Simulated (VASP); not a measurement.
# Dy2B (P-3m1) in VASP: further runs

The runs below take Dy2B through single point, relaxation of cell and atoms, with PBE.

Program: VASP 6.6.1. These are calculated values, not measurements. Logs are shortened: lines on timing, memory, paths and dates and some standing lists are left out, and cuts for length are marked.

## 1. The cell of the first run

Symmetry: P-3m1, No. 164, trigonal system. Conventional cell: a = 3.718 Å, b = 3.718 Å, c = 6.396 Å, α = 90.00°, β = 90.00°, γ = 120.00°. Dy (site symmetry 3m) has 3 B at 2.57 Å within 3.4 Å. Within 3.4 Å of B (site symmetry -3m) lie 6 Dy at 2.57 Å.

The cell was generated, and may not be a known phase.

## 2. Single point, PBE

Input file INCAR:

```
SYSTEM = Dy2B
PREC = Accurate
ENCUT = 500
EDIFF = 1E-6
ISMEAR = 0
SIGMA = 0.1
LREAL = .False.
LASPH = .True.
NELM = 200
ALGO = Normal
ISIF = 2
LWAVE = .False.
LCHARG = .False.
GGA = PE
NBANDS = 18
GGA_COMPAT = .False.
LMAXMIX = 6
```

Input file KPOINTS:

```
Automatic mesh
0
Gamma
  12 12 8
  0 0 0
```

Input file POSCAR:

```
Dy2B
1.0
    3.7178688648      0.0000000000      0.0000000000
   -1.8589344324      3.2197688849      0.0000000000
    0.0000000000      0.0000000000      6.3959673639
Dy B
2 1
Direct
    0.6666666667      0.3333333333      0.7802489481
    0.3333333333      0.6666666667      0.2197510519
    0.0000000000      0.0000000000      0.0000000000
```

Potentials or basis: VASP PAW PBE potentials, release 64 (Dy_3, B), 4f in core.

On the command line:

```console
$ cat potpaw_PBE.64/Dy_3/POTCAR potpaw_PBE.64/B/POTCAR > POTCAR
$ mpirun -np 1 vasp_std > vasp.out
```

OUTCAR:

```text
SYSTEM = Dy2B
   PREC = Accurate
   ENCUT = 500
   EDIFF = 1E-6
   ISMEAR = 0
   LREAL = .False.
   LASPH = .True.
   NELM = 200
   ISIF = 2
   GGA = PE

 ion  position               nearest neighbor table
   1  0.667  0.333  0.780-   3 2.57   3 2.57   3 2.57   2 3.54   2 3.54   2 3.54
   2  0.333  0.667  0.220-   3 2.57   3 2.57   3 2.57   1 3.54   1 3.54   1 3.54
   3  0.000  0.000  0.000-   1 2.57   2 2.57   1 2.57   2 2.57   1 2.57   2 2.57

  LATTYP: Found a hexagonal cell.
 ALAT       =     3.7178688648
 C/A-ratio  =     1.7203316191

  Lattice vectors:

 A1 = (   3.7178688648,   0.0000000000,   0.0000000000)
 A2 = (  -1.8589344324,   3.2197688849,   0.0000000000)
 A3 = (   0.0000000000,   0.0000000000,   6.3959673639)

Analysis of symmetry for initial positions (statically):
=====================================================================
 Subroutine PRICEL returns:
 Original cell was already a primitive cell.

 Routine SETGRP: Setting up the symmetry group for a
 hexagonal supercell.

 Subroutine GETGRP returns: Found 12 space group operations
 (whereof 12 operations were pure point group operations)
 out of a pool of 24 trial point group operations.

The static configuration has the point symmetry D_3d.

Analysis of symmetry for dynamics (positions and initial velocities):
=====================================================================
 Subroutine PRICEL returns:
 Original cell was already a primitive cell.

 Routine SETGRP: Setting up the symmetry group for a
 hexagonal supercell.

 Subroutine GETGRP returns: Found 12 space group operations
 (whereof 12 operations were pure point group operations)
 out of a pool of 24 trial point group operations.

The dynamic configuration has the point symmetry D_3d.

 Subroutine INISYM returns: Found 12 space group operations
 (whereof 12 operations are pure point group operations),
 and found     1 'primitive' translations

----------------------------------------------------------------------------------------

                                     Primitive cell

  volume of cell :      76.5641

  direct lattice vectors                    reciprocal lattice vectors
     3.717868865  0.000000000  0.000000000     0.268971294  0.155290649  0.000000000
    -1.858934432  3.219768885  0.000000000     0.000000000  0.310581298  0.000000000
     0.000000000  0.000000000  6.395967364     0.000000000  0.000000000  0.156348515

  length of vectors
     3.717868865  3.717868865  6.395967364     0.310581298  0.310581298  0.156348515
[... 83 lines left out ...]
   EDIFF  = 0.1E-05   stopping-criterion for ELM
   LREAL  =      F    real-space projection
   EDIFFG = 0.1E-04   stopping-criterion for IOM
   NSW    =      0    number of steps for IOM
   IBRION =     -1    ionic relax: 0-MD 1-quasi-New 2-CG
   NFREE  =      0    steps in history (QN), initial steepest desc. (CG)
   ISIF   =      2    stress and relaxation
   ISYM   =      2    0-nonsym 1-usesym 2-fastsym
   POTIM  = 0.5000    time-step for ionic-motion
   TEBEG  =    0.0;   TEEND  =   0.0 temperature during run
   PSTRESS=    0.0 pullay stress
   NELECT =      21.0000    total number of electrons
   NUPDOWN=      -1.0000    fix difference up-down
   EMIN   =  10.00;   EMAX   =-10.00  energy-range for DOS
   EFERMI =   0.00;   METHOD = LEGACY
   ISMEAR =     0;   SIGMA  =   0.10  broadening in eV -4-tet -1-fermi 0-gaus
   EFERMI_NEDOS =   21; number of points for ismear=-14 and -15
   IALGO  =     38    algorithm
   IMIX   =      4    mixing-type and parameters
     AMIX     =   0.40;   BMIX     =  1.00
     AMIX_MAG =   1.60;   BMIX_MAG =  1.00
  volume/ion in A,a.u.               =      25.52       172.23
  Fermi-wavevector in a.u.,A,eV,Ry     =   1.063668  2.010042 15.393502  1.131390
  Thomas-Fermi vector in A             =   2.199161
   LORBIT       =      0    0 simple, 1 ext, 2 COOP (PROOUT), +10 PAW based schemes
   GGA     = PE    functional components
   LHFCALC =     F    Hartree Fock is set to
   AEXX    =    0.0000 exact exchange contribution
   IVDW    =     0    specifies the selected vdW correction
   LEPSILON=     F    determine dielectric tensor
   LRPA    =     F    only Hartree local field effects (RPA)
 non-spin polarized calculation
 Gauss-broadening in eV      SIGMA  =   0.10
  energy-cutoff  :      500.00
  volume of cell :       76.56
 maximum number of plane-waves:      1967
   NGX = 13   NGY = 13   NGZ = 23

 number of electron      21.0000000 magnetization

 Free energy of the ion-electron system (eV)
  ---------------------------------------------------
  ext. energy  EPLUGINS =         0.00000000
  ---------------------------------------------------
  free energy    TOTEN  =       -15.56376337 eV

  energy without entropy =      -15.54121569  energy(sigma->0) =      -15.55248953

 E-fermi :   2.6193     XC(G=0):  -9.5583

 val. band max:        2.6164633135   @ k =  -0.0833   0.4167   0.3750
 cond. band min:       2.6207234855   @ k =   0.0000   0.2500   0.1250
 fundamental gap:      0.0042601720
 Fermi energy:         2.6192746937

 k-point     1 :       0.0000    0.0000    0.0000
  band No.  band energies     occupation
      1     -20.3853      2.00000
      2     -20.0039      2.00000
      3     -20.0039      2.00000
      4     -19.9521      2.00000
      5     -19.9489      2.00000
      6     -19.9489      2.00000
[... 481 lines left out ...]
      5     -19.9616      2.00000
      6     -19.9585      2.00000
[... 10 lines left out ...]
     17       7.3011      0.00000
     18       7.7669      0.00000

 [... further k-points ...]

------------------------ aborting loop because EDIFF is reached ----------------------------------------

  FORCE on cell =-STRESS in cart. coord.  units (eV):
  Direction    XX          YY          ZZ          XY          YZ          ZX
  --------------------------------------------------------------------------------------
  -------------------------------------------------------------------------------------
  Total        0.2095768      0.2095768      0.1539172      0.0000000     -0.0000000      0.0000000
  in kB        4.3855977      4.3855977      3.2208668      0.0000000     -0.0000000      0.0000000
  external PRESSURE =       3.9973541 kB  Pullay stress =       0.0000000 kB

 VOLUME and BASIS-vectors are now :
 -----------------------------------------------------------------------------
  energy-cutoff  :      500.00
  volume of cell :       76.56
      direct lattice vectors                 reciprocal lattice vectors
     3.717868865  0.000000000  0.000000000     0.268971294  0.155290649  0.000000000
    -1.858934432  3.219768885  0.000000000     0.000000000  0.310581298  0.000000000
     0.000000000  0.000000000  6.395967364     0.000000000  0.000000000  0.156348515

 POSITION                                       TOTAL-FORCE (eV/Angst)
 -----------------------------------------------------------------------------------
      1.85893      1.07326      4.99045         0.000000      0.000000     -0.061160
     -0.00000      2.14651      1.40552        -0.000000      0.000000      0.061160
      0.00000      0.00000      0.00000         0.000000      0.000000     -0.000000
 -----------------------------------------------------------------------------------
    total drift:                               -0.000000      0.000000      0.000000

  FREE ENERGIE OF THE ION-ELECTRON SYSTEM (eV)
  ---------------------------------------------------
  free  energy   TOTEN  =       -15.5637633702 eV

  energy  without entropy=      -15.5412156922  energy(sigma->0) =      -15.55248953
```

OSZICAR:

```text
N       E                     dE             d eps       ncg     rms          rms(c)
DAV:   1     0.706944866383E+02    0.70694E+02   -0.95012E+03  4716   0.100E+03
DAV:   2    -0.118444603493E+02   -0.82539E+02   -0.80064E+02  4754   0.291E+02
DAV:   3    -0.199481080518E+02   -0.81036E+01   -0.78541E+01  6968   0.479E+01
DAV:   4    -0.201935482123E+02   -0.24544E+00   -0.24381E+00  6302   0.856E+00
DAV:   5    -0.201980977663E+02   -0.45496E-02   -0.45449E-02  7076   0.114E+00    0.332E+01
DAV:   6    -0.155574471397E+02    0.46407E+01   -0.30457E+01  5802   0.215E+01    0.184E+01
DAV:   7    -0.156168037696E+02   -0.59357E-01   -0.22014E+00  6072   0.875E+00    0.118E+01
DAV:   8    -0.156045207292E+02    0.12283E-01   -0.10311E+00  5552   0.317E+00    0.228E+00
DAV:   9    -0.155646011425E+02    0.39920E-01   -0.14593E-01  5958   0.172E+00    0.692E-01
DAV:  10    -0.155637208935E+02    0.88025E-03   -0.93984E-03  6398   0.502E-01    0.279E-01
DAV:  11    -0.155637694604E+02   -0.48567E-04   -0.44604E-04  6134   0.135E-01    0.361E-02
DAV:  12    -0.155637649604E+02    0.45000E-05   -0.10508E-04  6286   0.465E-02    0.162E-02
DAV:  13    -0.155637648931E+02    0.67276E-07   -0.41302E-05  6038   0.298E-02    0.967E-03
DAV:  14    -0.155637632946E+02    0.15985E-05   -0.84534E-06  5992   0.140E-02    0.226E-03
DAV:  15    -0.155637633702E+02   -0.75546E-07   -0.65084E-07  3130   0.483E-03
   1 F= -.15563763E+02 E0= -.15552490E+02  d E =-.225477E-01
```

Wall time 2.5 min (1 thread of Intel Xeon 8259CL, shared host); peak memory 0.3 GiB.

What came out:

| Item | Value |
| --- | --- |
| Free energy | -15.5638 eV |
| Pressure | 0.4 GPa |
| Largest force | 0.061 eV/Å |
| Band gap on the k mesh | zero (an odd number of electrons rules out a gap without spin polarisation) |

Forces on the atoms (eV/Å):
```
Dy   0.000  0.000 -0.061
Dy   0.000  0.000  0.061
B    0.000  0.000  0.000
```

Caveat: spin-orbit coupling is left out, which moves the levels of the heavy elements; the 4f electrons are frozen in the core, so they carry no moment and show no levels. Spin polarisation is off, so any magnetic state and its effect on volume and gap are missing.

## 3. Relaxation of cell and atoms, PBE

This run uses another cell than the first one, of 25.20 Å³/atom.

Input file INCAR:

```
PREC = Accurate
ENCUT = 500
EDIFF = 1E-7
ISMEAR = 0
SIGMA = 0.1
LREAL = F
LASPH = T
NELM = 200
ALGO = Normal
ISIF = 3
LWAVE = F
LCHARG = F
GGA = PE
IBRION = 2
NSW = 100
EDIFFG = -0.01
GGA_COMPAT = F
NELMIN = 4
LMAXMIX = 6
```

Input file KPOINTS:

```
Automatic mesh
0
Gamma
  12 12 8
```

Input file POSCAR:

```
Dy2B
1.0
    3.6893284094      0.0000000000      0.0000000000
   -1.8446642047      3.1950521255      0.0000000000
    0.0000000000      0.0000000000      6.4139371790
Dy B
2 1
Direct
    0.6666666667      0.3333333333      0.7776503524
    0.3333333333      0.6666666667      0.2223496476
    0.0000000000      0.0000000000      0.0000000000
```

Potentials or basis: VASP PAW PBE potentials, release 64 (Dy_3, B), 4f in core.

On the command line:

```console
$ cat potpaw_PBE.64/Dy_3/POTCAR potpaw_PBE.64/B/POTCAR > POTCAR
$ mpirun -np 1 vasp_std > vasp.out
```

Wall time 9.6 min (1 thread of Intel Xeon 8259CL, shared host); peak memory 0.29 GiB.

The run converged. Its results:

```
Free energy                           : -15.5644 eV
Relaxed volume                        : 25.65 Å³/atom
Relaxed cell                          : a = 3.729 Å, b = 3.729 Å, c = 6.392 Å, α = 90.00°, β = 90.00°, γ = 120.00°
Space group after relaxing (to 0.1 Å) : P-3m1 (No. 164)
Energy gained by relaxing             : 1.0 meV/atom
Ionic steps                           : 8
Pressure after relaxing               : -0.1 GPa
Largest force after relaxing          : 0.009 eV/Å
Band gap on the k mesh                : zero (an odd number of electrons rules out a gap without spin polarisation)
```

Forces in eV/Å, atoms in the order of the input:
```
Dy   0.000  0.000  0.009
Dy   0.000  0.000 -0.009
B    0.000  0.000  0.000
```

Step by step:
```
step  energy change (eV)  largest force (eV/Å)  pressure (GPa)  volume (Å³)
   1              0.0000                0.0503            0.63        75.60
   2             -0.0014                0.0739           -0.32        76.69
   3             -0.0018                0.0369           -0.04        76.36
   4             -0.0022                0.0336           -0.02        76.40
   5             -0.0027                0.0231            0.04        76.50
   6             -0.0028                0.0200            0.02        76.60
   7             -0.0029                0.0105           -0.04        76.90
   8             -0.0029                0.0086           -0.05        76.96
```

Final structure:
```
CELL_PARAMETERS angstrom
3.72877 0.00000 0.00000
-1.86439 3.22921 0.00000
0.00000 0.00000 6.39187
ATOMIC_POSITIONS crystal
Dy 0.66667 0.33333 0.77961
Dy 0.33333 0.66667 0.22039
B 0.00000 0.00000 0.00000
```

Levels at points of the mesh, in eV from the Fermi level:
```csv
k point,band 9,band 10,band 11,band 12,band 13,band 14
"(0.00, 0.00, 0.00)",-1.35,-0.17,-0.17,2.05,2.42,2.42
"(0.50, 0.00, 0.00)",-0.50,-0.46,-0.16,0.17,0.83,4.54
"(0.00, 0.00, 0.50)",-0.46,-0.24,-0.24,1.26,2.15,2.15
"(0.50, 0.00, 0.50)",-0.61,-0.01,0.03,0.34,0.47,3.71
```

Caveat: spin-orbit coupling is left out, which moves the levels of the heavy elements; the 4f electrons are frozen in the core, so they carry no moment and show no levels. Spin polarisation is off, so any magnetic state and its effect on volume and gap are missing.
